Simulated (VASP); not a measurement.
Input of a VASP 6.6.1 run:

Contents of INCAR:

```
SYSTEM = Zn4SiN
PREC = Accurate
ENCUT = 520
EDIFF = 1E-6
ISMEAR = 0
SIGMA = 0.1
LREAL = .False.
LASPH = .True.
NELM = 150
ALGO = Fast
ISIF = 2
LWAVE = .False.
LCHARG = .True.
ISPIN = 2
MAGMOM = 0 0 0 0 0 1
LORBIT = 11
GGA = PE
LELF = .True.
LVHAR = .True.
NBANDS = 42
```

The input KPOINTS:

```
regular mesh
0
Gamma
  4 4 4
  0 0 0
```

POSCAR

```
Zn4SiN
1.0
    3.9144153114      0.0000000000      0.0000000000
    0.0000000000      3.9144153114      0.0000000000
    0.0000000000      0.0000000000      5.8039311519
Zn Si N
4 1 1
Direct
    0.5000000000      0.0000000000      0.7716135882
    0.0000000000      0.5000000000      0.2283864118
    0.5000000000      0.0000000000      0.2283864118
    0.0000000000      0.5000000000      0.7716135882
    0.5000000000      0.5000000000      0.5000000000
    0.0000000000      0.0000000000      0.0000000000
```

Potentials or basis: VASP PAW PBE potentials, release 64 (Zn, Si, N).

Run with:

```console
$ cat potpaw_PBE.64/Zn/POTCAR potpaw_PBE.64/Si/POTCAR potpaw_PBE.64/N/POTCAR > POTCAR
$ mpirun -np 1 vasp_std > vasp.out
```

Question: What does it give for the net moment?

Answer: 0.00 μB per cell.

Question: Estimate the largest force.

Answer: 0.015 eV/Å.

Question: Estimate the pressure.

Answer: 0.4 GPa.

Forces in eV/Å, atoms in the order of the input:
```
Zn   0.000  0.000 -0.015
Zn   0.000  0.000  0.015
Zn   0.000  0.000  0.015
Zn   0.000  0.000 -0.015
Si   0.000  0.000  0.000
N    0.000  0.000  0.000
```

Caveat: the k points lie up to 0.40 Å⁻¹ apart.

Time and hardware: the PBE single point behind this (6 atoms in its input) took 81 s of wall time on one MPI rank of virtual AMD Turin. The host was shared with other jobs.
